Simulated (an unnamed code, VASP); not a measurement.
CdSiP2: VASP beside the unnamed code

```xyz
8
Lattice="-2.9184 2.9184 5.3935 2.9184 -2.9184 5.3935 2.9184 2.9184 -5.3935" Properties=species:S:1:pos:R:3 pbc="T T T"
Cd    0.0000    2.9184    2.6967
Cd    0.0000    0.0000    0.0000
Si    0.0000    0.0000    5.3935
Si    2.9184    0.0000    2.6967
P     1.1930    1.4592    6.7419
P     1.4592   -1.1930    4.0451
P     1.7254    1.4592    1.3484
P     1.4592    4.1114   -1.3484
```

Alike in both runs: task single point; functional PBE; k mesh 6 × 6 × 6; no spin polarisation.

|  | VASP | unnamed code |
| --- | --- | --- |
| version | VASP 6.6.1 | unnamed code |
| potentials or method | VASP PAW PBE potentials, release 64 (Cd, Si, P) | plane waves, PAW |
| plane-wave cutoff (eV) | 500 | 420 |
| occupations | gaussian, width 0.01 eV | fixed |
| valence electrons in the cell | 52 | 68 |

|  | VASP | unnamed code | unnamed code less VASP |
| --- | --- | --- | --- |
| gap on the k mesh at the Fermi level (eV) | 1.34 | 1.33 | -0.007 |
| pressure (GPa) | -3.8 | -3.8 | -0.06 |
| traceless stress, the component that is largest in VASP (GPa) | 0.13 | 0.14 | +0.013 |
| rms of the force components (eV/Å) | 0.047 | 0.033 | -0.0141 |

Atom by atom the forces differ by 0.014 eV/Å (rms over components). VASP's potentials hold 52 valence electrons a cell and the unnamed code's 68, so a difference there can come from the potentials and not from the codes.

How long it took:

- unnamed code: 9.5 s of wall time on 2 threads of an Arm Neoverse V1, started by `dft run input.yaml --threads 2 --pin off --max-ram 3686MiB --backend cpu --events-out ev --progress --plain --runs-dir out`.

Each time is that of a single run on a shared host, so it is rough. A time includes anything else that the run computed. The unnamed code was a development build.
